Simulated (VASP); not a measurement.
Na: single point with LDA

Na:

```
Na
1.0
     2.77740    0.00000    0.00000
    -1.38870    2.40530    0.00000
     0.00000    0.00000    4.49940
Na
2
Direct
  0.33333 0.66667 0.25000
  0.66667 0.33333 0.75000
```

This isn't the form of Na at room conditions, which is bcc.

```yaml
Program: VASP 6.6.1
Task: single point
Functional: LDA
Potentials_or_basis: VASP PAW LDA potentials, release 64 (Na_pv)
Cutoff: 520 eV
k_mesh: 12 × 12 × 7
Occupations: fermi-dirac, width 0.05 eV
Spin: no spin polarisation
Dipole_correction: no
k_mesh_for_the_DOS: 18 × 18 × 11
Occupations_for_the_DOS: tetrahedron
Further_INCAR_settings: ALGO = Normal; EDIFF = 1e-06; NBANDS = 14
```

```
Valence electrons inside the program's atomic spheres : Na 6.25
```

Levels at points of the mesh, in eV from the Fermi level:
| k point | band 3 | band 4 | band 5 | band 6 | band 7 | band 8 | band 9 | band 10 | band 11 | band 12 |
| --- | --- | --- | --- | --- | --- | --- | --- | --- | --- | --- |
| (0.00, 0.00, 0.00) | -25.24 | -25.17 | -25.17 | -25.17 | -5.84 | 0.86 | 1.89 | 15.58 | 15.58 | 16.39 |
| (0.50, 0.00, 0.00) | -25.49 | -25.37 | -25.30 | -25.23 | 0.19 | 0.80 | 5.04 | 6.55 | 6.90 | 8.05 |

Run time: 2.1 min on 1 thread of Oxide Virtual Turin-like Processor, with other jobs on the host, peak memory 0.15 GiB.
